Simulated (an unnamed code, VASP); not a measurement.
# One calculation of W, two programs

```xyz
4
Lattice="-1.5973 1.5973 -1.5973 -1.5973 -1.5973 1.5973 0.0000 7.0963 7.0963" Properties=species:S:1:pos:R:3 pbc="T T T"
W     0.0000    5.5905    5.5905
W    -1.5973    0.7986    0.7986
W     0.0000    2.3960    2.3960
W    -1.5973    3.9933    3.9933
```

Alike in both runs: task single point; functional PBEsol; k mesh 18 × 18 × 5; occupations gaussian, width 0.15 eV; no spin polarisation.

|  | VASP | unnamed code |
| --- | --- | --- |
| version | VASP 6.6.1 | unnamed code |
| potentials or method | VASP PAW PBE potentials, release 64 (W_sv) | scalar-relativistic, plane waves, PAW |
| plane-wave cutoff (eV) | 520 | 420 |
| valence electrons in the cell | 56 | 56 |

VASP gave:

| Property | Result |
| --- | --- |
| gap on the k mesh at the Fermi level (eV) | none |
| pressure (GPa) | -20.3 |
| traceless stress, the component that is largest in VASP (GPa) | -3.66 |
| rms of the force components (eV/Å) | 0.395 |

Q: What did the unnamed code give for the same quantities?

A: gap on the k mesh at the Fermi level (eV): none; pressure (GPa): -20.6; traceless stress, the component that is largest in VASP (GPa): -3.59; rms of the force components (eV/Å): 0.386.

VASP's potentials were made for PBE, not for PBEsol. Atom by atom the forces differ by 0.009 eV/Å (rms over components). A gap of «none» marks a metal or a gap that the smearing closes.

Spin-orbit coupling is off throughout.

Time and hardware:

- unnamed code: 17 s of wall time on 2 threads of an Arm Neoverse V1, started by `dft run input.yaml --threads 2 --pin off --max-ram 5120MiB --backend cpu --events-out ev --progress --plain --runs-dir out`.

Each time is that of a single run on a shared host, so it is rough. A time includes anything else that the run computed. The unnamed code was a development build. These times show the scale of the cost.
